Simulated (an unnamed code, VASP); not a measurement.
## Two plane-wave programs on Sc2SiF2

```
Sc Si F
1.0
    -1.90391    1.90391    4.95905
     1.90391   -1.90391    4.95905
     1.90391    1.90391   -4.95905
Sc Si F
2 1 2
Direct
  0.37500 0.37500 0.00000
  0.62500 0.62500 0.00000
  0.00000 0.00000 0.00000
  0.75000 0.25000 0.50000
  0.25000 0.75000 0.50000
```

Change from the starting cell: species swapped into the HoCo2B2 type (I4/mmm, No. 139).

Alike in both runs: task relaxation of cell and atoms; functional PBE; k mesh 6 × 6 × 6; occupations gaussian, width 0.1 eV; no spin polarisation.

```csv
,VASP,unnamed code
version,VASP 6.6.1,unnamed code
potentials or method,"VASP PAW PBE potentials, release 64 (Sc_sv, Si, F)","scalar-relativistic, plane waves, PAW"
plane-wave cutoff (eV),600,420
valence electrons in the cell,40,40
```

```csv
,VASP,unnamed code,unnamed code less VASP
"gap on the k mesh at the Fermi level, each at its own relaxed structure (eV)",none,none,-
relaxed volume (Å³/atom),14.42,14.41,-0.009
relaxed length of the cell vector where the two differ most in proportion (Å),6.504,6.519,+0.0149
```

A gap of «none» marks a metal or a gap that the smearing closes.

The k mesh is coarse, so the values compare programs but aren't converged.

Cost of the runs:

|  | VASP | unnamed code |
| --- | --- | --- |
| wall time | not given | 81 s |
| run on | 1 core | 1 thread |
| processor | Intel Xeon 6975P-C (Granite Rapids) | Intel Xeon at 2.5 GHz (Skylake/Cascade Lake) |
| launch command | `mpirun -np 1 vasp_std > vasp.out` | `dft run input.yaml --threads 1 --pin off --max-ram 2560MiB --backend cpu --events-out ev --progress --plain --runs-dir out` |

Each time is that of a single run on a shared host, so it is rough. The unnamed code's time covers its whole relaxation, of 11 steps. The unnamed code was a development build. These times show the scale of the cost.
